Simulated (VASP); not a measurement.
# Ir (Im-3m) in VASP: notebook

Ir is run at these levels: PBE, r2SCAN; tasks: single point.

Program: VASP 6.6.1. These are calculated values, not measurements. Logs are shortened: lines on timing, memory, paths and dates and some standing lists are left out, and cuts for length are marked.

## (1) The cell of the first run

Symmetry: Im-3m, No. 229, cubic system. Conventional cell: a = 3.111 Å, b = 3.111 Å, c = 3.111 Å, α = 90.00°, β = 90.00°, γ = 90.00°. Ir (site symmetry m-3m) has 14 Ir at 2.69 to 3.11 Å within 3.6 Å.

This isn't the form of Ir at room conditions, which is fcc.

## (2) Single point, PBE (15.05 Å³/atom)

File INCAR:

```
PREC = Accurate ; ENCUT = 500
EDIFF = 1E-6 ; ISMEAR = 0
SIGMA = 0.05 ; LREAL = False
LASPH = True ; NELM = 120
ALGO = Normal ; ISIF = 2
LWAVE = False ; LCHARG = False
GGA = PE ; NBANDS = 10
GGA_COMPAT = False
```

File KPOINTS:

```
regular mesh
0
Gamma
  10 10 10
```

File POSCAR:

```
Ir
1.0
   -1.5554577025      1.5554577025      1.5554577025
    1.5554577025     -1.5554577025      1.5554577025
    1.5554577025      1.5554577025     -1.5554577025
Ir
1
Direct
    0.0000000000      0.0000000000      0.0000000000
```

Potentials or basis: VASP PAW PBE potentials, release 64 (Ir).

The run is started by

```
> cat potpaw_PBE.64/Ir/POTCAR > POTCAR
> mpirun -np 1 vasp_std > vasp.out
```

OUTCAR:

```text
PREC = Accurate
   ENCUT = 500
   EDIFF = 1E-6
   ISMEAR = 0
   LREAL = False
   LASPH = True
   NELM = 120
   ISIF = 2
   GGA = PE

 ion  position               nearest neighbor table
   1  0.000  0.000  0.000-

  LATTYP: Found a body centered cubic cell.
 ALAT       =     3.1109154050

  Lattice vectors:

 A1 = (  -1.5554577025,   1.5554577025,   1.5554577025)
 A2 = (   1.5554577025,  -1.5554577025,   1.5554577025)
 A3 = (   1.5554577025,   1.5554577025,  -1.5554577025)

Analysis of symmetry for initial positions (statically):
=====================================================================
 Subroutine PRICEL returns:
 Original cell was already a primitive cell.

 Routine SETGRP: Setting up the symmetry group for a
 body centered cubic supercell.

 Subroutine GETGRP returns: Found 48 space group operations
 (whereof 48 operations were pure point group operations)
 out of a pool of 48 trial point group operations.

The static configuration has the point symmetry O_h .

Analysis of symmetry for dynamics (positions and initial velocities):
=====================================================================
 Subroutine PRICEL returns:
 Original cell was already a primitive cell.

 Routine SETGRP: Setting up the symmetry group for a
 body centered cubic supercell.

 Subroutine GETGRP returns: Found 48 space group operations
 (whereof 48 operations were pure point group operations)
 out of a pool of 48 trial point group operations.

The dynamic configuration has the point symmetry O_h .

 Subroutine INISYM returns: Found 48 space group operations
 (whereof 48 operations are pure point group operations),
 and found     1 'primitive' translations

----------------------------------------------------------------------------------------

                                     Primitive cell

  volume of cell :      15.0534

  direct lattice vectors                    reciprocal lattice vectors
    -1.555457703  1.555457703  1.555457703     0.000000000  0.321448792  0.321448792
     1.555457703 -1.555457703  1.555457703     0.321448792  0.000000000  0.321448792
     1.555457703  1.555457703 -1.555457703     0.321448792  0.321448792  0.000000000

  length of vectors
     2.694131770  2.694131770  2.694131770     0.454597242  0.454597242  0.454597242

  position of ions in fractional coordinates (direct lattice)
     0.000000000  0.000000000  0.000000000

  ion indices of the primitive-cell ions
   primitive index   ion index
                 1           1

----------------------------------------------------------------------------------------

 KPOINTS: regular mesh

Automatic generation of k-mesh.
 Grid dimensions read from file:
 generate k-points for:   10   10   10

 Generating k-lattice:

  Cartesian coordinates                     Fractional coordinates (reciprocal lattice)
     0.000000000  0.032144879  0.032144879     0.100000000  0.000000000  0.000000000
     0.032144879  0.000000000  0.032144879     0.000000000  0.100000000  0.000000000
     0.032144879  0.032144879  0.000000000     0.000000000  0.000000000  0.100000000

  Length of vectors
     0.045459724  0.045459724  0.045459724

  Shift w.r.t. Gamma in fractional coordinates (k-lattice)
     0.000000000  0.000000000  0.000000000

 Subroutine IBZKPT returns following result:
 ===========================================

 Found     47 irreducible k-points:

 Following reciprocal coordinates:
            Coordinates               Weight
  0.000000  0.000000  0.000000      1.000000
  0.100000  0.000000  0.000000     12.000000
  0.200000  0.000000  0.000000     12.000000
  0.300000  0.000000  0.000000     12.000000
  0.400000  0.000000  0.000000     12.000000
  0.500000  0.000000  0.000000      6.000000
[... 16 lines left out ...]
  0.300000  0.300000  0.100000      8.000000
 -0.300000  0.300000  0.100000     24.000000
 [... further k-points ...]
   k-points           NKPTS =     47   k-points in BZ     NKDIM =     47   number of bands    NBANDS=     10
   number of dos      NEDOS =    301   number of ions     NIONS =      1
   total plane-waves  NPLWV =   8000
   dimension x,y,z NGX =    20 NGY =   20 NGZ =   20
   dimension x,y,z NGXF=    40 NGYF=   40 NGZF=   40
   ions per type =               1
   NGX,Y,Z   is equivalent  to a cutoff of  12.34, 12.34, 12.34 a.u.
   NGXF,Y,Z  is equivalent  to a cutoff of  24.68, 24.68, 24.68 a.u.
 SYSTEM =  unknown system
   PREC   = accura    normal or accurate (medium, high low for compatibility)
   ISTART =      0    job   : 0-new  1-cont  2-samecut
   ICHARG =      2    charge: 1-file 2-atom 10-const
   ISPIN  =      1    spin polarized calculation?
   LNONCOLLINEAR =      F non collinear calculations
   LSORBIT =      F    spin-orbit coupling
   LASPH  =      T    aspherical Exc in radial PAW
   ENCUT  =  500.0 eV  36.75 Ry    6.06 a.u.   4.91  4.91  4.91*2*pi/ulx,y,z
   NELM   =    120;   NELMIN=  2; NELMDL= -5     # of ELM steps
   EDIFF  = 0.1E-05   stopping-criterion for ELM
   LREAL  =      F    real-space projection
   EDIFFG = 0.1E-04   stopping-criterion for IOM
   NSW    =      0    number of steps for IOM
   IBRION =     -1    ionic relax: 0-MD 1-quasi-New 2-CG
   NFREE  =      0    steps in history (QN), initial steepest desc. (CG)
   ISIF   =      2    stress and relaxation
   ISYM   =      2    0-nonsym 1-usesym 2-fastsym
   POTIM  = 0.5000    time-step for ionic-motion
   TEBEG  =    0.0;   TEEND  =   0.0 temperature during run
   PSTRESS=    0.0 pullay stress
   NELECT =       9.0000    total number of electrons
   NUPDOWN=      -1.0000    fix difference up-down
   EMIN   =  10.00;   EMAX   =-10.00  energy-range for DOS
   EFERMI =   0.00;   METHOD = LEGACY
   ISMEAR =     0;   SIGMA  =   0.05  broadening in eV -4-tet -1-fermi 0-gaus
   EFERMI_NEDOS =   21; number of points for ismear=-14 and -15
   IALGO  =     38    algorithm
   IMIX   =      4    mixing-type and parameters
     AMIX     =   0.40;   BMIX     =  1.00
     AMIX_MAG =   1.60;   BMIX_MAG =  1.00
  volume/ion in A,a.u.               =      15.05       101.59
  Fermi-wavevector in a.u.,A,eV,Ry     =   1.379148  2.606211 25.878941  1.902049
  Thomas-Fermi vector in A             =   2.504144
   LORBIT       =      0    0 simple, 1 ext, 2 COOP (PROOUT), +10 PAW based schemes
   GGA     = PE    functional components
   LHFCALC =     F    Hartree Fock is set to
   AEXX    =    0.0000 exact exchange contribution
   IVDW    =     0    specifies the selected vdW correction
   LEPSILON=     F    determine dielectric tensor
   LRPA    =     F    only Hartree local field effects (RPA)
 non-spin polarized calculation
 Gauss-broadening in eV      SIGMA  =   0.05
  energy-cutoff  :      500.00
  volume of cell :       15.05
 maximum number of plane-waves:       394
   NGX =  9   NGY =  9   NGZ =  9

 number of electron       9.0000002 magnetization

 Free energy of the ion-electron system (eV)
  ---------------------------------------------------
  ext. energy  EPLUGINS =         0.00000000
  ---------------------------------------------------
  free energy    TOTEN  =        -8.22279610 eV

  energy without entropy =       -8.21797298  energy(sigma->0) =       -8.22038454

 E-fermi :   9.1463     XC(G=0): -13.6004

 val. band max:        9.1430446397   @ k =   0.5000   0.0000   0.0000
 cond. band min:       9.1547517870   @ k =  -0.2000   0.2000   0.1000
 fundamental gap:      0.0117071473
 Fermi energy:         9.1462819207

 k-point     1 :       0.0000    0.0000    0.0000
  band No.  band energies     occupation
      1      -1.0911      2.00000
      2       5.7415      2.00000
      3       5.7415      2.00000
      4       5.7415      2.00000
      5       8.6479      2.00000
      6       8.6479      2.00000
      7      26.0724      0.00000
      8      26.0724      0.00000
      9      26.0724      0.00000
     10      36.5578      0.00000

 k-point     2 :       0.1000    0.0000    0.0000
  band No.  band energies     occupation
      1      -0.6560      2.00000
      2       5.5480      2.00000
      3       5.7239      2.00000
      4       6.1238      2.00000
      5       8.4056      2.00000
      6       8.6628      2.00000
      7      26.2777      0.00000
      8      26.5332      0.00000
      9      26.7480      0.00000
     10      33.6506      0.00000

 k-point     3 :       0.2000    0.0000    0.0000
  band No.  band energies     occupation
      1       0.4961      2.00000
      2       5.0748      2.00000
      3       5.6238      2.00000
      4       7.2163      2.00000
      5       8.1221      2.00000
      6       8.7280      2.00000
      7      25.9700      0.00000
      8      26.0313      0.00000
      9      28.6158      0.00000
     10      32.2079      0.00000

 k-point     4 :       0.3000    0.0000    0.0000
  band No.  band energies     occupation
      1       1.6916      2.00000
      2       4.5448      2.00000
      3       5.9420      2.00000
      4       8.2560      2.00000
      5       8.8252      2.00000
      6       8.8653      2.00000
      7      22.5751      0.00000
      8      24.3100      0.00000
      9      30.2105      0.00000
     10      31.2467      0.00000
[... 222 lines left out ...]
 k-point    22 :      -0.2000    0.2000    0.1000
  band No.  band energies     occupation
      1       0.9001      2.00000
      2       5.4198      2.00000
      3       5.7084      2.00000
      4       7.1053      2.00000
      5       7.2973      2.00000
      6       9.1548      0.81067
      7      26.0001      0.00000
      8      26.4881      0.00000
      9      28.8329      0.00000
     10      29.9599      0.00000

 k-point    23 :       0.3000    0.3000    0.1000
  band No.  band energies     occupation
      1       3.6495      2.00000
      2       5.1043      2.00000
      3       5.1043      2.00000
      4       9.0842      1.92068
      5       9.0842      1.92068
      6      14.9700      0.00000
      7      18.0399      0.00000
      8      18.0399      0.00000
      9      23.1873      0.00000
     10      34.0591      0.00000

 k-point    24 :      -0.3000    0.3000    0.1000
  band No.  band energies     occupation
      1       2.0877      2.00000
      2       4.9235      2.00000
      3       5.6419      2.00000
      4       7.6275      2.00000
      5       8.7200      2.00000
      6       9.3376      0.00000
      7      22.5115      0.00000
      8      25.1365      0.00000
      9      28.7346      0.00000
     10      31.6740      0.00000

 [... further k-points ...]

------------------------ aborting loop because EDIFF is reached ----------------------------------------

  FORCE on cell =-STRESS in cart. coord.  units (eV):
  Direction    XX          YY          ZZ          XY          YZ          ZX
  --------------------------------------------------------------------------------------
  -------------------------------------------------------------------------------------
  Total        0.0149655      0.0149655      0.0149655      0.0000000      0.0000000      0.0000000
  in kB        1.5928224      1.5928224      1.5928224      0.0000000      0.0000000      0.0000000
  external PRESSURE =       1.5928224 kB  Pullay stress =       0.0000000 kB

 VOLUME and BASIS-vectors are now :
 -----------------------------------------------------------------------------
  energy-cutoff  :      500.00
  volume of cell :       15.05
      direct lattice vectors                 reciprocal lattice vectors
    -1.555457703  1.555457703  1.555457703     0.000000000  0.321448792  0.321448792
     1.555457703 -1.555457703  1.555457703     0.321448792  0.000000000  0.321448792
     1.555457703  1.555457703 -1.555457703     0.321448792  0.321448792  0.000000000

 POSITION                                       TOTAL-FORCE (eV/Angst)
 -----------------------------------------------------------------------------------
      0.00000      0.00000      0.00000        -0.000000      0.000000     -0.000000
 -----------------------------------------------------------------------------------
    total drift:                                0.000000      0.000000      0.000000

  FREE ENERGIE OF THE ION-ELECTRON SYSTEM (eV)
  ---------------------------------------------------
  free  energy   TOTEN  =        -8.2227961017 eV

  energy  without entropy=       -8.2179729847  energy(sigma->0) =       -8.22038454
```

Wall time 4.3 s (1 thread of Intel Xeon (Emerald Rapids), shared host); peak memory 0.13 GiB.

Results:

```
Free energy            : -8.2228 eV
Pressure               : 0.2 GPa
Band gap on the k mesh : zero (an odd number of electrons rules out a gap without spin polarisation)
```

Caveat: spin-orbit coupling is left out, which moves the levels of the heavy elements.

(Part 1 of 2 ends here.)
